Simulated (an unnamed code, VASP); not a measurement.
# Two plane-wave programs on N

The input INCAR:

```
SYSTEM = N
ALGO = Normal
EDIFF = 1E-6
EDIFFG = -0.01
ENCUT = 600
GGA = PE
IBRION = 2
ISIF = 3
ISMEAR = -1
LASPH = .TRUE.
LCHARG = .FALSE.
LREAL = .FALSE.
LWAVE = .FALSE.
NELM = 100
NSW = 80
PREC = Accurate
SIGMA = 0.05
```

Contents of KPOINTS:

```
k-points
0
G
  3 3 3
  0 0 0
```

POSCAR

```
N
1.0
    5.6440000000      0.0000000000      0.0000000000
    0.0000000000      5.6440000000      0.0000000000
    0.0000000000      0.0000000000      5.6440000000
N
8
Direct
    0.0540000000      0.0540000000      0.0540000000
    0.4460000000      0.9460000000      0.5540000000
    0.5540000000      0.4460000000      0.9460000000
    0.9460000000      0.5540000000      0.4460000000
    0.9460000000      0.9460000000      0.9460000000
    0.5540000000      0.0540000000      0.4460000000
    0.4460000000      0.5540000000      0.0540000000
    0.0540000000      0.4460000000      0.5540000000
```

Input for the unnamed code:

```yaml
crystal:
  lattice:
    - [5.644, 0.0, 0.0]
    - [0.0, 5.644, 0.0]
    - [0.0, 0.0, 5.644]
  atoms:
    - { symbol: "N", position: [0.054, 0.054, 0.054] }
    - { symbol: "N", position: [0.446, 0.946, 0.554] }
    - { symbol: "N", position: [0.554, 0.446, 0.946] }
    - { symbol: "N", position: [0.946, 0.554, 0.446] }
    - { symbol: "N", position: [0.946, 0.946, 0.946] }
    - { symbol: "N", position: [0.554, 0.054, 0.446] }
    - { symbol: "N", position: [0.446, 0.554, 0.054] }
    - { symbol: "N", position: [0.054, 0.446, 0.554] }
hamiltonian:
  xc: pbe
  pseudopotentials:
    kind: paw
    paw:
      "N": "pseudopotentials/N.paw"
basis:
  ecutwfc: 420
  fft_grid_basis: typed
kpoints:
  mp_grid: { grid: [3, 3, 3], shift: [0, 0, 0] }
magnetization:
  spin_polarized: false
scf:
  occupations: { method: fermi_dirac, width: 0.05 }
relax:
  max_steps: 60
  f_tol: 0.01
  cell: {}
```

Alike in both runs: task relaxation of cell and atoms; functional PBE; k mesh 3 × 3 × 3; occupations fermi-dirac, width 0.05 eV; no spin polarisation.

|  | VASP | unnamed code |
| --- | --- | --- |
| version | VASP 6.6.1 | unnamed code |
| potentials or method | VASP PAW PBE potentials, release 64 (N), cutoff 600 eV | plane waves (420 eV) with PAW, scalar-relativistic |
| valence electrons in the cell | 40 | 40 |

|  | VASP | unnamed code | unnamed code less VASP |
| --- | --- | --- | --- |
| relaxed volume (Å³/atom) | 26.13 | 28.33 | +2.199 |
| relaxed length of the cell vector where the two differ most in proportion (Å) | 5.935 | 6.097 | +0.1620 |

One of these differences is far larger than is usual between the two programs; its cause wasn't traced.

Noted on VASP's run: the standard files for N, O and F lose accuracy on very short bonds; the volume moved by over 15 %.
